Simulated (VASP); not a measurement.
# HPt12 in VASP: a series of runs

Runs on HPt12. Level: PBE. Tasks: single point.

Program: VASP 6.6.1. These are calculated values, not measurements. Logs are shortened: lines on timing, memory, paths and dates and some standing lists are left out, and cuts for length are marked.

**1. The cell of the first run**

The cell holds a slab with vacuum, 13 atoms: a = 5.614 Å, b = 5.614 Å, c = 19.351 Å, α = 90.00°, β = 90.00°, γ = 90.00°.

**2. Single point, PBE**

INCAR reads:

```
ALGO = Normal ; DIPOL = 0.5 0.5 0.320
EDIFF = 1E-6 ; ENCUT = 520
GGA = PE ; IDIPOL = 3
ISIF = 2 ; ISMEAR = 0
LASPH = T ; LCHARG = F
LDIPOL = T ; LREAL = F
LWAVE = F ; NBANDS = 72
NELM = 60 ; PREC = Accurate
SIGMA = 0.1
```

KPOINTS reads:

```
k-points
0
Gamma
  5 5 1
```

POSCAR reads:

```
HPt12
1.0
    5.6143281324      0.0000000000      0.0000000000
    0.0000000000      5.6143281324      0.0000000000
    0.0000000000      0.0000000000     19.3513900856
Pt H
12 1
Direct
    0.2500000000      0.2500000000      0.2067034969
    0.2500000000      0.7500000000      0.2067034969
    0.7500000000      0.2500000000      0.2067034969
    0.7500000000      0.7500000000      0.2067034969
    0.0000000000      0.0000000000      0.3062505494
    0.0000000000      0.5000000000      0.3062505494
    0.5000000000      0.0000000000      0.3062505494
    0.5000000000      0.5000000000      0.3062505494
    0.2500000000      0.2500000000      0.4057274465
    0.2500000000      0.7500000000      0.4057274465
    0.7500000000      0.2500000000      0.4057274465
    0.7500000000      0.7500000000      0.4057274465
    0.2500000000      0.2500000000      0.4865690652
```

Potentials or basis: VASP PAW PBE potentials, release 64 (Pt, H).

Launch:

```console
> cat potpaw_PBE.64/Pt/POTCAR potpaw_PBE.64/H/POTCAR > POTCAR
> mpirun -np 1 vasp_std > vasp.out
```

OUTCAR:

```text
EDIFF = 1E-6
   ENCUT = 520
   GGA = PE
   ISIF = 2
   ISMEAR = 0
   LASPH = T
   LREAL = F
   NELM = 60
   PREC = Accurate

 ion  position               nearest neighbor table
   1  0.250  0.250  0.207-   5 2.77   6 2.77   7 2.77   8 2.77   2 2.81   3 2.81   2 2.81   3 2.81

   2  0.250  0.750  0.207-   5 2.77   6 2.77   7 2.77   8 2.77   1 2.81   4 2.81   1 2.81   4 2.81

   3  0.750  0.250  0.207-   5 2.77   6 2.77   7 2.77   8 2.77   1 2.81   4 2.81   4 2.81   1 2.81
[... 15 lines left out ...]
  11  0.750  0.250  0.406-   5 2.77   6 2.77   7 2.77   8 2.77   9 2.81  12 2.81  12 2.81   9 2.81

  12  0.750  0.750  0.406-   5 2.77   6 2.77   7 2.77   8 2.77  10 2.81  11 2.81  11 2.81  10 2.81

  13  0.250  0.250  0.487-   9 1.56

  LATTYP: Found a simple tetragonal cell.
 ALAT       =     5.6143281324
 C/A-ratio  =     3.4467864416

  Lattice vectors:

 A1 = (   5.6143281324,   0.0000000000,   0.0000000000)
 A2 = (   0.0000000000,   5.6143281324,   0.0000000000)
 A3 = (   0.0000000000,   0.0000000000,  19.3513900856)

Analysis of symmetry for initial positions (statically):
=====================================================================
 Subroutine PRICEL returns:
 Original cell was already a primitive cell.

 Routine SETGRP: Setting up the symmetry group for a
 simple tetragonal supercell.

 Subroutine GETGRP returns: Found  8 space group operations
 (whereof  2 operations were pure point group operations)
 out of a pool of 16 trial point group operations.

The static configuration has the point symmetry C_1h.
 The point group associated with its full space group is C_4v.

Analysis of symmetry for dynamics (positions and initial velocities):
=====================================================================
 Subroutine PRICEL returns:
 Original cell was already a primitive cell.

 Routine SETGRP: Setting up the symmetry group for a
 simple tetragonal supercell.

 Subroutine GETGRP returns: Found  8 space group operations
 (whereof  2 operations were pure point group operations)
 out of a pool of 16 trial point group operations.

The dynamic configuration has the point symmetry C_1h.
 The point group associated with its full space group is C_4v.

 Subroutine INISYM returns: Found  8 space group operations
 (whereof  2 operations are pure point group operations),
 and found     1 'primitive' translations

----------------------------------------------------------------------------------------

                                     Primitive cell

  volume of cell :     609.9690

  direct lattice vectors                    reciprocal lattice vectors
     5.614328132  0.000000000  0.000000000     0.178115703  0.000000000  0.000000000
     0.000000000  5.614328132  0.000000000     0.000000000  0.178115703  0.000000000
     0.000000000  0.000000000 19.351390086     0.000000000  0.000000000  0.051675874

  length of vectors
     5.614328132  5.614328132 19.351390086     0.178115703  0.178115703  0.051675874

  position of ions in fractional coordinates (direct lattice)
     0.250000000  0.250000000  0.206703497
     0.250000000  0.750000000  0.206703497
     0.750000000  0.250000000  0.206703497
     0.750000000  0.750000000  0.206703497
     0.000000000  0.000000000  0.306250549
     0.000000000  0.500000000  0.306250549
     0.500000000  0.000000000  0.306250549
     0.500000000  0.500000000  0.306250549
     0.250000000  0.250000000  0.405727447
     0.250000000  0.750000000  0.405727447
     0.750000000  0.250000000  0.405727447
     0.750000000  0.750000000  0.405727447
     0.250000000  0.250000000  0.486569065

  ion indices of the primitive-cell ions
   primitive index   ion index
                 1           1
                 2           2
                 3           3
                 4           4
                 5           5
                 6           6
                 7           7
                 8           8
                 9           9
                10          10
                11          11
                12          12
                13          13

----------------------------------------------------------------------------------------

 KPOINTS: k-points

Automatic generation of k-mesh.
 Grid dimensions read from file:
 generate k-points for:    5    5    1

 Generating k-lattice:

  Cartesian coordinates                     Fractional coordinates (reciprocal lattice)
     0.035623141  0.000000000  0.000000000     0.200000000  0.000000000  0.000000000
     0.000000000  0.035623141  0.000000000     0.000000000  0.200000000  0.000000000
     0.000000000  0.000000000  0.051675874     0.000000000  0.000000000  1.000000000

  Length of vectors
     0.035623141  0.035623141  0.051675874

  Shift w.r.t. Gamma in fractional coordinates (k-lattice)
     0.000000000  0.000000000  0.000000000

 Subroutine IBZKPT returns following result:
 ===========================================

 Found      6 irreducible k-points:

 Following reciprocal coordinates:
            Coordinates               Weight
  0.000000  0.000000  0.000000      1.000000
  0.200000  0.000000  0.000000      4.000000
  0.400000  0.000000  0.000000      4.000000
  0.200000  0.200000  0.000000      4.000000
  0.400000  0.200000  0.000000      8.000000
  0.400000  0.400000  0.000000      4.000000
   k-points           NKPTS =      6   k-points in BZ     NKDIM =      6   number of bands    NBANDS=     72
   number of dos      NEDOS =    301   number of ions     NIONS =     13
   total plane-waves  NPLWV = 254016
   dimension x,y,z NGX =    42 NGY =   42 NGZ =  144
   dimension x,y,z NGXF=    84 NGYF=   84 NGZF=  288
   ions per type =              12   1
   NGX,Y,Z   is equivalent  to a cutoff of  12.44, 12.44, 12.37 a.u.
   NGXF,Y,Z  is equivalent  to a cutoff of  24.87, 24.87, 24.74 a.u.
 SYSTEM =  unknown system
   PREC   = accura    normal or accurate (medium, high low for compatibility)
   ISTART =      0    job   : 0-new  1-cont  2-samecut
   ICHARG =      2    charge: 1-file 2-atom 10-const
   ISPIN  =      1    spin polarized calculation?
   LNONCOLLINEAR =      F non collinear calculations
   LSORBIT =      F    spin-orbit coupling
   LASPH  =      T    aspherical Exc in radial PAW
   ENCUT  =  520.0 eV  38.22 Ry    6.18 a.u.  10.44 10.44 35.98*2*pi/ulx,y,z
   NELM   =     60;   NELMIN=  2; NELMDL= -5     # of ELM steps
   EDIFF  = 0.1E-05   stopping-criterion for ELM
   LREAL  =      F    real-space projection
   EDIFFG = 0.1E-04   stopping-criterion for IOM
   NSW    =      0    number of steps for IOM
   IBRION =     -1    ionic relax: 0-MD 1-quasi-New 2-CG
   NFREE  =      0    steps in history (QN), initial steepest desc. (CG)
   ISIF   =      2    stress and relaxation
   ISYM   =      2    0-nonsym 1-usesym 2-fastsym
   POTIM  = 0.5000    time-step for ionic-motion
   TEBEG  =    0.0;   TEEND  =   0.0 temperature during run
   PSTRESS=    0.0 pullay stress
   NELECT =     121.0000    total number of electrons
   NUPDOWN=      -1.0000    fix difference up-down
   EMIN   =  10.00;   EMAX   =-10.00  energy-range for DOS
   EFERMI =   0.00;   METHOD = LEGACY
   ISMEAR =     0;   SIGMA  =   0.10  broadening in eV -4-tet -1-fermi 0-gaus
   EFERMI_NEDOS =   21; number of points for ismear=-14 and -15
   IALGO  =     38    algorithm
   IMIX   =      4    mixing-type and parameters
     AMIX     =   0.40;   BMIX     =  1.00
     AMIX_MAG =   1.60;   BMIX_MAG =  1.00
  volume/ion in A,a.u.               =      46.92       316.64
  Fermi-wavevector in a.u.,A,eV,Ry     =   0.954774  1.804262 12.402988  0.911594
  Thomas-Fermi vector in A             =   2.083552
   LORBIT       =      0    0 simple, 1 ext, 2 COOP (PROOUT), +10 PAW based schemes
   GGA     = PE    functional components
   LHFCALC =     F    Hartree Fock is set to
   AEXX    =    0.0000 exact exchange contribution
   IVDW    =     0    specifies the selected vdW correction
   LEPSILON=     F    determine dielectric tensor
   LRPA    =     F    only Hartree local field effects (RPA)
 non-spin polarized calculation
 Gauss-broadening in eV      SIGMA  =   0.10
  energy-cutoff  :      520.00
  volume of cell :      609.97
 maximum number of plane-waves:     16469
 NGX is ok and might be reduce to    42

 dipolmoment           0.000000      0.000000      0.000372 electrons x Angstroem

 number of electron     121.0000009 magnetization

 dipolmoment           0.000000      0.000000     -0.015336 electrons x Angstroem

 Free energy of the ion-electron system (eV)
  ---------------------------------------------------
  ext. energy  EPLUGINS =         0.00000000
  ---------------------------------------------------
  free energy    TOTEN  =       -69.74801624 eV

  energy without entropy =      -69.61413486  energy(sigma->0) =      -69.68107555

 E-fermi :  -0.6132     XC(G=0):  -5.0728

 val. band max:       -0.6281667157   @ k =   0.2000   0.2000   0.0000
 cond. band min:      -0.6118551162   @ k =   0.4000   0.4000   0.0000
 fundamental gap:      0.0163115996
 Fermi energy:        -0.6132013320

 k-point     1 :       0.0000    0.0000    0.0000
  band No.  band energies     occupation
      1      -9.5257      2.00000
      2      -7.1090      2.00000
      3      -7.1057      2.00000
      4      -7.1057      2.00000
      5      -6.9546      2.00000
      6      -6.8465      2.00000
[... 439 lines left out ...]
     71       2.8582      0.00000
     72       3.5089      0.00000

------------------------ aborting loop because EDIFF is reached ----------------------------------------

 vacuum level on the upper side and lower side of the slab       (xc-potential included)        -0.125        -0.069

  FORCE on cell =-STRESS in cart. coord.  units (eV):
  Direction    XX          YY          ZZ          XY          YZ          ZX
  --------------------------------------------------------------------------------------
  -------------------------------------------------------------------------------------
  Total      -12.3957493    -12.3957493      1.6082946     -0.0000000      0.0000000     -0.0000000
  in kB      -32.5593416    -32.5593416      4.2244331     -0.0000000      0.0000000     -0.0000000
  external PRESSURE =     -20.2980834 kB  Pullay stress =       0.0000000 kB

 VOLUME and BASIS-vectors are now :
 -----------------------------------------------------------------------------
  energy-cutoff  :      520.00
  volume of cell :      609.97
      direct lattice vectors                 reciprocal lattice vectors
     5.614328132  0.000000000  0.000000000     0.178115703  0.000000000  0.000000000
     0.000000000  5.614328132  0.000000000     0.000000000  0.178115703  0.000000000
     0.000000000  0.000000000 19.351390086     0.000000000  0.000000000  0.051675874

 POSITION                                       TOTAL-FORCE (eV/Angst)
 -----------------------------------------------------------------------------------
      1.40358      1.40358      4.00000         0.000000      0.000000      0.052516
      1.40358      4.21075      4.00000         0.000000     -0.000000      0.012206
      4.21075      1.40358      4.00000         0.000000      0.000000      0.012206
      4.21075      4.21075      4.00000         0.000000      0.000000     -0.231821
      0.00000      0.00000      5.92637        -0.071122     -0.071122     -0.141377
      0.00000      2.80716      5.92637        -0.071122      0.071122     -0.141377
      2.80716      0.00000      5.92637         0.071122     -0.071122     -0.141377
      2.80716      2.80716      5.92637         0.071122      0.071122     -0.141377
      1.40358      1.40358      7.85139         0.000000     -0.000000      0.654315
      1.40358      4.21075      7.85139         0.000000      0.000000     -0.070470
      4.21075      1.40358      7.85139         0.000000     -0.000000     -0.070470
      4.21075      4.21075      7.85139         0.000000      0.000000      0.141581
      1.40358      1.40358      9.41579         0.000000      0.000000      0.065448
 -----------------------------------------------------------------------------------
    total drift:                                0.000000      0.000000      0.000154

  FREE ENERGIE OF THE ION-ELECTRON SYSTEM (eV)
  ---------------------------------------------------
  free  energy   TOTEN  =       -69.7480162394 eV

  energy  without entropy=      -69.6141348634  energy(sigma->0) =      -69.68107555

 vacuum level on the upper side and lower side of the slab         4.936         4.967
```

It took 22 min on 1 thread of Intel Xeon 8259CL, shared host; peak memory 0.63 GiB.

Results:

| Quantity | Value |
| --- | --- |
| Free energy | -69.7480 eV |
| Largest force | 0.654 eV/Å |
| Band gap on the k mesh | zero (an odd number of electrons rules out a gap without spin polarisation) |

Forces on the atoms (eV/Å):
```
Pt   0.000  0.000  0.053
Pt   0.000  0.000  0.012
Pt   0.000  0.000  0.012
Pt   0.000  0.000 -0.232
Pt  -0.071 -0.071 -0.141
Pt  -0.071  0.071 -0.141
Pt   0.071 -0.071 -0.141
Pt   0.071  0.071 -0.141
Pt   0.000  0.000  0.654
Pt   0.000  0.000 -0.070
Pt   0.000  0.000 -0.070
Pt   0.000  0.000  0.142
H    0.000  0.000  0.065
```

Caveat: spin-orbit coupling is left out, which moves the levels of the heavy elements.

(Continued in part 2 of 2.)

The gap in the log of VASP goes by the Fermi energy; the results here count the filled bands.